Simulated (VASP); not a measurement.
Write the native input for VASP 6.6.1 that does the following.

| Item | Value |
| --- | --- |
| Task | single point |
| Functional | PBE |
| Potentials or basis | VASP PAW PBE potentials, release 64 (Tl_d, Cl) |
| Cutoff | 500 eV |
| k mesh | 4 × 4 × 4 |
| Occupations | gaussian, width 0.01 eV |
| Spin | no spin polarisation |
| Dipole correction | no |
| Further INCAR settings | ALGO = Normal; EDIFF = 1e-06; NBANDS = 17 |

The structure of TlCl lies in POSCAR:

```
TlCl
1.0
    3.8745287300      0.0000000000      0.0000000000
    0.0000000000      3.8745287300      0.0000000000
    0.0000000000      0.0000000000      3.8745287300
Tl Cl
1 1
Direct
    0.0000000000      0.0000000000      0.0000000000
    0.5000000000      0.5000000000      0.5000000000
```

One way to write it, as run:

INCAR

```
SYSTEM = TlCl
ALGO = Normal ; EDIFF = 1E-6
ENCUT = 500 ; GGA = PE
GGA_COMPAT = .FALSE. ; ISIF = 2
ISMEAR = 0 ; LASPH = .TRUE.
LCHARG = .TRUE. ; LELF = .TRUE.
LREAL = .FALSE. ; LVHAR = .TRUE.
LWAVE = .FALSE. ; NBANDS = 17
NELM = 120 ; PREC = Accurate
SIGMA = 0.01
```

KPOINTS

```
k-points
0
G
  4 4 4
  0 0 0
```

Potentials or basis: VASP PAW PBE potentials, release 64 (Tl_d, Cl).

Launch:

```bash
$ cat potpaw_PBE.64/Tl_d/POTCAR potpaw_PBE.64/Cl/POTCAR > POTCAR
$ mpirun -np 1 vasp_std > vasp.out
```

Results of the run:

```
Pressure               : 0.5 GPa
Band gap on the k mesh : 2.15 eV, direct
```

Caveat: spin-orbit coupling is left out, which moves the levels of the heavy elements.

Wall time 4.6 s on 1 thread of Intel(R) Xeon(R) 6975P-C (Granite Rapids), on a shared host, peak memory 0.15 GiB.
